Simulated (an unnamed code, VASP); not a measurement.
One calculation of Zr2TiN3, two programs

```
Zr Ti N
1.0
     3.17029    0.00000    0.00000
    -1.58515    2.74555    0.00000
     0.00000    0.00000    7.78425
Zr Ti N
2 1 3
Direct
  0.33333 0.66667 0.67403
  0.66667 0.33333 0.32597
  0.00000 0.00000 0.00000
  0.66667 0.33333 0.84731
  0.00000 0.00000 0.50000
  0.33333 0.66667 0.15269
```

Alike in both runs: task relaxation of cell and atoms; functional PBE; k mesh 12 × 12 × 6; occupations gaussian, width 0.1 eV; no spin polarisation.

|  | VASP | unnamed code |
| --- | --- | --- |
| version | VASP 6.6.1 | unnamed code |
| potentials or method | VASP PAW PBE potentials, release 64 (Zr_sv, Ti_sv, N) | scalar-relativistic, plane waves, PAW |
| plane-wave cutoff (eV) | 600 | 420 |
| valence electrons in the cell | 51 | 51 |

|  | VASP | unnamed code | unnamed code less VASP |
| --- | --- | --- | --- |
| gap on the k mesh at the Fermi level, each at its own relaxed structure (eV) | none | none | - |
| relaxed volume (Å³/atom) | 11.30 | 11.30 | -0.008 |
| relaxed length of the cell vector where the two differ most in proportion (Å) | 3.179 | 3.178 | -0.0011 |

A gap of «none» marks a metal or a gap that the smearing closes.

Time and hardware:

- unnamed code: 129 s of wall time on 1 thread of an Intel Xeon at 2.7 GHz, started by `dft run input.yaml --threads 1 --pin off --max-ram 2560MiB --backend cpu --events-out ev --progress --plain --runs-dir out`.

Each run was timed once on a host shared with other jobs, which can slow it. The unnamed code's time covers its whole relaxation, of 6 steps. The unnamed code was a development build.
